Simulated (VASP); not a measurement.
# Sb: electric field gradients with PBEsol

The system is Sb.

```xyz
2
Lattice="2.1542 1.2437 3.7580 -2.1542 1.2437 3.7580 0.0000 -2.4875 3.7580" Properties=species:S:1:pos:R:3 pbc="T T T"
Sb    0.0000    0.0000    2.6324
Sb    0.0000    0.0000    8.6416
```

```
Program                : VASP 6.6.1
Task                   : electric field gradients
Functional             : PBEsol
Potentials or basis    : VASP PAW PBE potentials, release 64 (Sb)
Cutoff                 : 400 eV
k mesh                 : 4 × 4 × 4
Occupations            : fermi-dirac, width 0.05 eV
Spin                   : no spin polarisation
Dipole correction      : no
Further INCAR settings : ALGO = Normal; EDIFF = 1e-08; NBANDS = 12
```

- Pressure: 0.3 GPa
- Largest force: 0.096 eV/Å
- Largest electric field gradient by atom: Sb -47.1 V/Å²

Forces on the atoms (eV/Å):
```
Sb   0.000  0.000 -0.096
Sb   0.000  0.000  0.096
```

Stress tensor (GPa, compression positive):
```
 0.73  0.00  0.00
 0.00  0.73  0.00
 0.00  0.00 -0.70
```

Levels at points of the mesh, in eV from the Fermi level:
```csv
k point,band 2,band 3,band 4,band 5,band 6,band 7,band 8,band 9
"(0.00, 0.00, 0.00)",-4.55,-1.80,-1.52,-1.52,2.35,2.96,2.96,5.32
"(0.50, 0.00, 0.00)",-9.38,-1.66,-1.56,-0.03,0.03,0.41,0.75,7.76
"(0.50, 0.50, 0.00)",-7.74,-5.20,-3.50,-3.40,1.74,5.20,5.77,7.20
"(0.50, 0.50, 0.50)",-8.75,-1.03,-1.03,-0.22,0.39,0.39,1.35,7.20
```

Electric field gradients, principal values (V/Å²):
| atom | least | middle | greatest (by size) |
| --- | --- | --- | --- |
| 1 Sb | 23.570 | 23.570 | -47.140 |
| 2 Sb | 23.570 | 23.570 | -47.140 |

Wall time 19 s on 1 thread of Intel Xeon 8481C (shared host), peak memory 0.16 GiB.

Caveat: the k points lie up to 0.44 Å⁻¹ apart; without QUAD_EFG the Cq values of the log hold for a quadrupole moment of 1 mb, not for the nuclei; the PAW data sets were made with another functional, which shifts forces and pressure a little; spin-orbit coupling is left out, which moves the levels of the heavy elements.
